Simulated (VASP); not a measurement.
# NbN in VASP: single point with PBE+D3(BJ)

Aim: the single point of NbN with PBE+D3(BJ).

All numbers are computed with VASP 6.6.1; they aren't measurements. Logs are shortened: lines on timing, memory, paths and dates and some standing lists are left out, and cuts for length are marked.

**1. The cell of the first run**

The cell holds a slab with vacuum, 24 atoms: a = 6.201 Å, b = 6.201 Å, c = 26.431 Å, α = 90.00°, β = 90.00°, γ = 120.00°.

**2. Single point, PBE+D3(BJ)**

Input file INCAR:

```
  ALGO = Normal
  DIPOL = 0.5 0.5 0.422
  EDIFF = 1E-7
  ENCUT = 520
  GGA = PE
  IDIPOL = 3
  ISIF = 2
  ISMEAR = 0
  IVDW = 12
  LASPH = True
  LCHARG = True
  LDIPOL = True
  LELF = True
  LREAL = Auto
  LVACPOTAV = True
  LVHAR = True
  LWAVE = False
  NBANDS = 126
  NELM = 60
  PREC = Accurate
  SIGMA = 0.1
```

Input file KPOINTS:

```
k-points
0
Gamma
  4 4 1
```

Input file POSCAR:

```
NbN
1.0
    6.2011598397      0.0000000000      0.0000000000
   -3.1005799199      5.3703619541      0.0000000000
    0.0000000000      0.0000000000     26.4306322587
Nb N
12 12
Direct
    0.1666666667      0.3333333333      0.3026791006
    0.1666666667      0.8333333333      0.3026791006
    0.6666666667      0.3333333333      0.3026791006
    0.6666666667      0.8333333333      0.3026791006
    0.5000000000      0.5000000000      0.3984623902
    0.5000000000      0.0000000000      0.3984623902
    0.0000000000      0.5000000000      0.3984623902
    0.0000000000      0.0000000000      0.3984623902
    0.8377130560      0.6823863473      0.5037095047
    0.8446460571      0.1870202278      0.5061699503
    0.3466958005      0.6921522730      0.4996720866
    0.3399480673      0.1748788354      0.4864040377
    0.3333333333      0.1666666667      0.3505707454
    0.3333333333      0.6666666667      0.3505707454
    0.8333333333      0.1666666667      0.3505707454
    0.8333333333      0.6666666667      0.3505707454
    0.6881031064      0.3435994476      0.4456505948
    0.6717957802      0.8377305516      0.4464452744
    0.1544060208      0.3399356025      0.4452898860
    0.1537471250      0.8182713831      0.4453850560
    0.0086426150      0.5144716808      0.5358044759
    0.0032260443      0.0100293960      0.5334377925
    0.5028281559      0.5108228493      0.5313211823
    0.5100272922      0.0108394925      0.5338893206
```

Potentials or basis: VASP PAW PBE potentials, release 64 (Nb_sv, N).

Launch:

```sh
> cat potpaw_PBE.64/Nb_sv/POTCAR potpaw_PBE.64/N/POTCAR > POTCAR
> mpirun -np 1 vasp_std > vasp.out
```

OUTCAR:

```text
EDIFF = 1E-7
   ENCUT = 520
   GGA = PE
   ISIF = 2
   ISMEAR = 0
   IVDW = 12
   LASPH = True
   LREAL = Auto
   NELM = 60
   PREC = Accurate
 IVDW          = 12

 ion  position               nearest neighbor table
   1  0.167  0.333  0.303-  13 2.19  15 2.19  14 2.19
   2  0.167  0.833  0.303-  14 2.19  16 2.19  13 2.19
   3  0.667  0.333  0.303-  15 2.19  13 2.19  16 2.19
   4  0.667  0.833  0.303-  16 2.19  14 2.19  15 2.19
   5  0.500  0.500  0.398-  16 2.19  13 2.19  14 2.19  18 2.21  19 2.23  17 2.23  12 2.91
   6  0.500  0.000  0.398-  15 2.19  14 2.19  13 2.19  18 2.20  17 2.23  20 2.24  12 2.94
   7  0.000  0.500  0.398-  17 2.09  19 2.09  20 2.11  14 2.19  15 2.19  16 2.19
   8  0.000  0.000  0.398-  18 2.17  20 2.19  13 2.19  16 2.19  15 2.19  19 2.21  12 2.96
   9  0.838  0.682  0.504-  22 1.93  23 1.94  21 2.01  18 2.30  20 2.30  17 2.38
  10  0.845  0.187  0.506-  21 1.93  24 1.94  22 1.94  19 2.31  17 2.32
  11  0.347  0.692  0.500-  24 1.94  23 2.00  21 2.05  20 2.24  18 2.24  19 2.38  12 3.03
  12  0.340  0.175  0.486-  17 2.16  23 2.16  19 2.17  24 2.19  22 2.19  20 2.20   5 2.91   6 2.94
                             8 2.96  11 3.03
  13  0.333  0.167  0.351-   1 2.19   8 2.19   5 2.19   3 2.19   2 2.19   6 2.19
  14  0.333  0.667  0.351-   2 2.19   7 2.19   6 2.19   4 2.19   1 2.19   5 2.19
  15  0.833  0.167  0.351-   3 2.19   6 2.19   7 2.19   1 2.19   4 2.19   8 2.19
  16  0.833  0.667  0.351-   4 2.19   5 2.19   8 2.19   2 2.19   3 2.19   7 2.19
  17  0.688  0.344  0.446-   7 2.09  12 2.16   6 2.23   5 2.23  10 2.32   9 2.38
  18  0.672  0.838  0.446-   8 2.17   6 2.20   5 2.21  11 2.24   9 2.30
  19  0.154  0.340  0.445-   7 2.09  12 2.17   8 2.21   5 2.23  10 2.31  11 2.38
  20  0.154  0.818  0.445-   7 2.11   8 2.19  12 2.20   6 2.24  11 2.24   9 2.30
  21  0.009  0.514  0.536-  10 1.93   9 2.01  11 2.05
  22  0.003  0.010  0.533-   9 1.93  10 1.94  12 2.19
  23  0.503  0.511  0.531-   9 1.94  11 2.00  12 2.16
  24  0.510  0.011  0.534-  11 1.94  10 1.94  12 2.19

  LATTYP: Found a hexagonal cell.
 ALAT       =     6.2011598397
 C/A-ratio  =     4.2622078679

  Lattice vectors:

 A1 = (   6.2011598397,   0.0000000000,   0.0000000000)
 A2 = (  -3.1005799199,   5.3703619541,   0.0000000000)
 A3 = (   0.0000000000,   0.0000000000,  26.4306322587)

Analysis of symmetry for initial positions (statically):
=====================================================================
 Subroutine PRICEL returns:
 Original cell was already a primitive cell.

 Routine SETGRP: Setting up the symmetry group for a
 hexagonal supercell.

 Subroutine GETGRP returns: Found  1 space group operations
 (whereof  1 operations were pure point group operations)
 out of a pool of 24 trial point group operations.

The static configuration has the point symmetry C_1 .

Analysis of symmetry for dynamics (positions and initial velocities):
=====================================================================
 Subroutine PRICEL returns:
 Original cell was already a primitive cell.

 Routine SETGRP: Setting up the symmetry group for a
 hexagonal supercell.

 Subroutine GETGRP returns: Found  1 space group operations
 (whereof  1 operations were pure point group operations)
 out of a pool of 24 trial point group operations.

The dynamic configuration has the point symmetry C_1 .

 Subroutine INISYM returns: Found  1 space group operations
 (whereof  1 operations are pure point group operations),
 and found     1 'primitive' translations

----------------------------------------------------------------------------------------

                                     Primitive cell

  volume of cell :     880.2054

  direct lattice vectors                    reciprocal lattice vectors
     6.201159840  0.000000000  0.000000000     0.161260155  0.093103594  0.000000000
    -3.100579920  5.370361954  0.000000000     0.000000000  0.186207188  0.000000000
     0.000000000  0.000000000 26.430632259     0.000000000  0.000000000  0.037834888

  length of vectors
     6.201159840  6.201159840 26.430632259     0.186207188  0.186207188  0.037834888

  position of ions in fractional coordinates (direct lattice)
     0.166666667  0.333333333  0.302679101
     0.166666667  0.833333333  0.302679101
     0.666666667  0.333333333  0.302679101
     0.666666667  0.833333333  0.302679101
     0.500000000  0.500000000  0.398462390
     0.500000000  0.000000000  0.398462390
[... 16 lines left out ...]
     0.502828156  0.510822849  0.531321182
     0.510027292  0.010839492  0.533889321

[... 41 lines left out ...]

  Length of vectors
     0.046551797  0.046551797  0.037834888

  Shift w.r.t. Gamma in fractional coordinates (k-lattice)
     0.000000000  0.000000000  0.000000000

 Subroutine IBZKPT returns following result:
 ===========================================

 Found     10 irreducible k-points:

 Following reciprocal coordinates:
            Coordinates               Weight
  0.000000  0.000000  0.000000      1.000000
  0.250000 -0.000000  0.000000      2.000000
  0.000000  0.250000  0.000000      2.000000
 -0.250000  0.250000  0.000000      2.000000
  0.500000 -0.000000  0.000000      1.000000
  0.000000  0.500000  0.000000      1.000000
  0.500000  0.500000  0.000000      1.000000
  0.250000  0.250000  0.000000      2.000000
 -0.250000  0.500000  0.000000      2.000000
  0.500000  0.250000  0.000000      2.000000
   k-points           NKPTS =     10   k-points in BZ     NKDIM =     10   number of bands    NBANDS=    126
   number of dos      NEDOS =    301   number of ions     NIONS =     24
   total plane-waves  NPLWV = 460800
   dimension x,y,z NGX =    48 NGY =   48 NGZ =  200
   dimension x,y,z NGXF=    96 NGYF=   96 NGZF=  400
   ions per type =              12  12
   NGX,Y,Z   is equivalent  to a cutoff of  12.87, 12.87, 12.58 a.u.
   NGXF,Y,Z  is equivalent  to a cutoff of  25.74, 25.74, 25.16 a.u.
 SYSTEM =  unknown system
   PREC   = accura    normal or accurate (medium, high low for compatibility)
   ISTART =      0    job   : 0-new  1-cont  2-samecut
   ICHARG =      2    charge: 1-file 2-atom 10-const
   ISPIN  =      1    spin polarized calculation?
   LNONCOLLINEAR =      F non collinear calculations
   LSORBIT =      F    spin-orbit coupling
   LASPH  =      T    aspherical Exc in radial PAW
   ENCUT  =  520.0 eV  38.22 Ry    6.18 a.u.  11.53 11.53 49.14*2*pi/ulx,y,z
   NELM   =     60;   NELMIN=  2; NELMDL= -5     # of ELM steps
   EDIFF  = 0.1E-06   stopping-criterion for ELM
   LREAL  =      T    real-space projection
   EDIFFG = 0.1E-05   stopping-criterion for IOM
   NSW    =      0    number of steps for IOM
   IBRION =     -1    ionic relax: 0-MD 1-quasi-New 2-CG
   NFREE  =      0    steps in history (QN), initial steepest desc. (CG)
   ISIF   =      2    stress and relaxation
   ISYM   =      2    0-nonsym 1-usesym 2-fastsym
   POTIM  = 0.5000    time-step for ionic-motion
   TEBEG  =    0.0;   TEEND  =   0.0 temperature during run
   PSTRESS=    0.0 pullay stress
   NELECT =     216.0000    total number of electrons
   NUPDOWN=      -1.0000    fix difference up-down
   EMIN   =  10.00;   EMAX   =-10.00  energy-range for DOS
   EFERMI =   0.00;   METHOD = LEGACY
   ISMEAR =     0;   SIGMA  =   0.10  broadening in eV -4-tet -1-fermi 0-gaus
   EFERMI_NEDOS =   21; number of points for ismear=-14 and -15
   IALGO  =     38    algorithm
   IMIX   =      4    mixing-type and parameters
     AMIX     =   0.40;   BMIX     =  1.00
     AMIX_MAG =   1.60;   BMIX_MAG =  1.00
  volume/ion in A,a.u.               =      36.68       247.50
  Fermi-wavevector in a.u.,A,eV,Ry     =   1.024939  1.936854 14.292923  1.050500
  Thomas-Fermi vector in A             =   2.158753
   LORBIT       =      0    0 simple, 1 ext, 2 COOP (PROOUT), +10 PAW based schemes
   GGA     = PE    functional components
   LHFCALC =     F    Hartree Fock is set to
   AEXX    =    0.0000 exact exchange contribution
   IVDW    =    12    specifies the selected vdW correction
   LEPSILON=     F    determine dielectric tensor
   LRPA    =     F    only Hartree local field effects (RPA)
 non-spin polarized calculation
 Gauss-broadening in eV      SIGMA  =   0.10
  energy-cutoff  :      520.00
  volume of cell :      880.21
 maximum number of plane-waves:     23751
 NGX is ok and might be reduce to    48

 dipolmoment           0.000000      0.000000     -0.079934 electrons x Angstroem

 number of electron     216.0000003 magnetization

 dipolmoment           0.000000      0.000000      0.129616 electrons x Angstroem

 Free energy of the ion-electron system (eV)
  ---------------------------------------------------
  ext. energy  EPLUGINS =         0.00000000
  ---------------------------------------------------
  free energy    TOTEN  =      -236.88771085 eV

  energy without entropy =     -236.83048807  energy(sigma->0) =     -236.85909946

 E-fermi :   0.2335     XC(G=0):  -4.6545

 val. band max:        0.2106182884   @ k =   0.5000  -0.0000   0.0000
 cond. band min:       0.2529770660   @ k =   0.0000   0.5000   0.0000
 fundamental gap:      0.0423587776
 Fermi energy:         0.2334717846

 k-point     1 :       0.0000    0.0000    0.0000
  band No.  band energies     occupation
      1     -56.2712      2.00000
      2     -56.0693      2.00000
      3     -55.9981      2.00000
      4     -55.9955      2.00000
      5     -55.9899      2.00000
      6     -55.9185      2.00000
[... 1219 lines left out ...]
    119       1.5513      0.00000
    120       1.5999      0.00000
 [bands above 120 left out]

------------------------ aborting loop because EDIFF is reached ----------------------------------------

 vacuum level on the upper side and lower side of the slab       (xc-potential included)         0.169        -0.408

 Edisp (eV)   -8.53969

 E8    (eV) :    -3.8431

  FORCE on cell =-STRESS in cart. coord.  units (eV):
  Direction    XX          YY          ZZ          XY          YZ          ZX
  --------------------------------------------------------------------------------------
  -------------------------------------------------------------------------------------
  Total      -6.38016    -5.71623    -2.92661     0.42060    -0.74847    -0.15211
  in kB     -11.61336   -10.40485    -5.32711     0.76559    -1.36239    -0.27687
  external pressure =       -9.12 kB  Pullay stress =        0.00 kB

 VOLUME and BASIS-vectors are now :
 -----------------------------------------------------------------------------
  energy-cutoff  :      520.00
  volume of cell :      880.21
      direct lattice vectors                 reciprocal lattice vectors
     6.201159840  0.000000000  0.000000000     0.161260155  0.093103594  0.000000000
    -3.100579920  5.370361954  0.000000000     0.000000000  0.186207188  0.000000000
     0.000000000  0.000000000 26.430632259     0.000000000  0.000000000  0.037834888

 POSITION                                       TOTAL-FORCE (eV/Angst)
 -----------------------------------------------------------------------------------
      0.00000      1.79012      8.00000         0.085657      0.046675      0.900357
     -1.55029      4.47530      8.00000         0.011626      0.087822      0.990639
      3.10058      1.79012      8.00000        -0.058445      0.071521      0.896829
      1.55029      4.47530      8.00000         0.037461      0.110687      0.410121
      1.55029      2.68518     10.53161         0.070962     -0.819930      0.442484
      3.10058      0.00000     10.53161        -0.863343      0.326312      0.679170
[... 16 lines left out ...]
      1.53427      2.74330     14.04315         0.012135      0.069977     -0.108133
      3.12915      0.05821     14.11103         0.035980     -0.007733      0.004176
 -----------------------------------------------------------------------------------
    total drift:                               -0.001304      0.000065      0.002226

  FREE ENERGIE OF THE ION-ELECTRON SYSTEM (eV)
  ---------------------------------------------------
  free  energy   TOTEN  =      -245.4273969906 eV

  energy  without entropy=     -245.3701742098  energy(sigma->0) =     -245.39878560

 vacuum level on the upper side and lower side of the slab         5.825         5.121
```

Wall time 72 min (1 thread of AMD EPYC 7R13 (Zen 3), shared host); peak memory 1.3 GiB.

Results:

| Item | Value |
| --- | --- |
| Free energy | -245.4274 eV |
| Largest force | 1.483 eV/Å |
| Band gap on the k mesh | zero (bands 108 and 109 overlap by 0.11 eV) |
| Dispersion energy per atom | -0.356 eV |
| Work function of the upper face | 5.59 eV |
| Work function of the lower face | 4.89 eV |

Forces on the atoms (eV/Å):
```
Nb   0.086  0.047  0.900
Nb   0.012  0.088  0.991
Nb  -0.058  0.072  0.897
Nb   0.037  0.111  0.410
Nb   0.071 -0.820  0.442
Nb  -0.863  0.326  0.679
Nb  -0.109  0.073 -0.171
Nb   0.824  0.161  0.444
Nb  -0.099 -0.020 -0.040
Nb   0.013 -0.030 -0.099
Nb   0.085 -0.046  0.006
Nb  -0.010  0.044  0.046
N   -0.047  0.004 -1.483
N   -0.097 -0.079 -1.014
N    0.062  0.104 -0.929
N    0.075 -0.078 -1.081
N   -0.004 -0.010 -0.003
N   -0.010  0.003 -0.023
N    0.003  0.002  0.004
N    0.014  0.006 -0.008
N    0.002 -0.017  0.036
N   -0.034 -0.001  0.100
N    0.012  0.070 -0.108
N    0.036 -0.008  0.004
```

Levels at points of the mesh, in eV from the Fermi level:
| k point | band 106 | band 107 | band 108 | band 109 | band 110 | band 111 |
| --- | --- | --- | --- | --- | --- | --- |
| (0.00, 0.00, 0.00) | -0.24 | 0.06 | 0.08 | 0.11 | 0.37 | 0.48 |
| (0.50, 0.00, 0.00) | -0.20 | -0.07 | -0.02 | 0.12 | 0.34 | 0.44 |
| (0.00, 0.50, 0.00) | -0.22 | -0.12 | 0.02 | 0.23 | 0.34 | 0.41 |
| (0.50, 0.50, 0.00) | -0.23 | -0.06 | 0.03 | 0.12 | 0.28 | 0.41 |

The gap in the log of VASP goes by the Fermi energy; the results here count the filled bands.